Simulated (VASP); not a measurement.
The system is AgPt3.

```
Ag Pt
1.0
     3.90000    0.00000    0.00000
     0.00000    3.90000    0.00000
     0.00000    0.00000    3.90000
Ag Pt
1 3
Direct
  0.00000 0.00000 0.00000
  0.00000 0.50000 0.50000
  0.50000 0.00000 0.50000
  0.50000 0.50000 0.00000
```

- Program: VASP 6.6.1
- Task: relaxation of cell and atoms
- Functional: LDA
- Potentials or basis: VASP PAW LDA potentials, release 64 (Ag, Pt)
- Cutoff: 500 eV
- k mesh: 5 × 5 × 5
- Occupations: methfessel-paxton, width 0.1 eV
- Spin: no spin polarisation

At the start: pressure 3.5 GPa; volume 14.83 Å³/atom.

Where does the relaxation end?

Over 3 steps the energy falls by 2.1 meV/atom and the volume is 15.03 Å³/atom (+1.4 %); space group Pm-3m (No. 221, to 0.1 Å) before and after.

The path:
| step | energy change (eV) | largest force (eV/Å) | pressure (GPa) | volume (Å³) |
| --- | --- | --- | --- | --- |
| 1 | 0.0000 | 0.0000 | 3.49 | 59.32 |
| 2 | 0.0413 | 0.0000 | -7.59 | 62.13 |
| 3 | -0.0085 | 0.0000 | -0.05 | 60.12 |

Final structure:
```yaml
crystal:
  lattice:
    - [3.91752, 0.00000, 0.00000]
    - [0.00000, 3.91752, 0.00000]
    - [0.00000, 0.00000, 3.91752]
  atoms:
    - { symbol: Ag, position: [0.00000, 0.00000, 0.00000] }
    - { symbol: Pt, position: [0.00000, 0.50000, 0.50000] }
    - { symbol: Pt, position: [0.50000, 0.00000, 0.50000] }
    - { symbol: Pt, position: [0.50000, 0.50000, 0.00000] }
```

Cost: the LDA cell relaxation behind this (4 atoms in its input) took 37 s of wall time on one MPI rank of Intel Xeon 8481C. Launch command: `mpirun -np 1 vasp_std > vasp.out`. The host was shared with other jobs, which can slow a run.
